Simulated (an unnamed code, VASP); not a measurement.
## Two plane-wave programs on C

```
C
1.0
     2.41662    0.00000    0.00000
    -1.20831    2.09285    0.00000
     0.00000    0.00000    3.47054
C
2
Direct
  0.34743 0.69486 0.00000
  0.65257 0.30514 0.00000
```

Change from the starting cell: mode 6 frozen in at +0.060 Å, equal normal strain along x, y and z -0.0167.

Alike in both runs: task single point; functional PBEsol; dispersion D3(BJ); k mesh 21 × 21 × 12; occupations gaussian, width 0.15 eV; no spin polarisation.

|  | VASP | unnamed code |
| --- | --- | --- |
| version | VASP 6.6.1 | unnamed code |
| potentials or method | VASP PAW PBE potentials, release 64 (C) | scalar-relativistic, plane waves, PAW |
| plane-wave cutoff (eV) | 520 | 520 |
| valence electrons in the cell | 8 | 8 |

VASP gave:

- gap on the k mesh at the Fermi level (eV): none
- pressure (GPa): 24.3
- traceless stress, the component that is largest in VASP (GPa): 33.99
- rms of the force components (eV/Å): 4.923

Estimate the unnamed code's values.

gap on the k mesh at the Fermi level (eV): none; pressure (GPa): 23.6; traceless stress, the component that is largest in VASP (GPa): 33.26; rms of the force components (eV/Å): 4.906.

VASP's potentials were made for PBE, not for PBEsol, and the unnamed code warns of the same on its side. Atom by atom the forces differ by 0.017 eV/Å (rms over components). A gap of «none» marks a metal or a gap that the smearing closes.

Run times:

- unnamed code: 20 s of wall time on 1 thread of an Arm Neoverse N1, started by `dft run input.yaml --threads 1 --pin off --max-ram 2048MiB --backend cpu --events-out ev --progress --plain --runs-dir out`.

Each time is that of a single run on a host shared with other jobs, which can slow it. A time includes anything else that the run computed. The unnamed code was a development build.
